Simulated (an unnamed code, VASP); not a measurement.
## Two plane-wave programs on SbAu2

```
Sb Au
1.0
     4.66675    0.00000    0.00000
    -2.33337    4.04152    0.00000
     0.00000    0.00000    3.51605
Sb Au
1 2
Direct
  0.00000 0.00000 0.00000
  0.33333 0.66667 0.50000
  0.66667 0.33333 0.50000
```

Alike in both runs: functional PBE; k mesh 6 × 6 × 4; occupations gaussian, width 0.1 eV; no spin polarisation.

The unnamed code relaxed the structure, and its values are those at the end. VASP's run is a single point on that final structure, the one shown.

|  | VASP | unnamed code |
| --- | --- | --- |
| version | VASP 6.6.1 | unnamed code |
| potentials or method | VASP PAW PBE potentials, release 64 (Sb, Au) | scalar-relativistic, plane waves, PAW |
| plane-wave cutoff (eV) | 520 | 420 |
| valence electrons in the cell | 27 | 53 |

|  | VASP | unnamed code | unnamed code less VASP |
| --- | --- | --- | --- |
| gap on the k mesh at the Fermi level (eV) | none | none | - |
| pressure (GPa) | -0.3 | -0.1 | +0.28 |

A gap of «none» marks a metal or a gap that the smearing closes. VASP's potentials hold 27 valence electrons a cell and the unnamed code's 53, so a difference there can come from the potentials and not from the codes.

The k mesh is coarse, so the values compare programs but aren't converged. Spin-orbit coupling is off throughout.

Time and hardware:

- unnamed code: 21 s of wall time on 1 thread of an Arm Neoverse V2, started by `dft run input.yaml --threads 1 --pin off --max-ram 2560MiB --backend cpu --events-out ev --progress --plain --runs-dir out`.

Each time is that of a single run on a host shared with other jobs, which can slow it. The unnamed code's time covers its whole relaxation, of 11 steps. The unnamed code was a development build. These times show the scale of the cost.
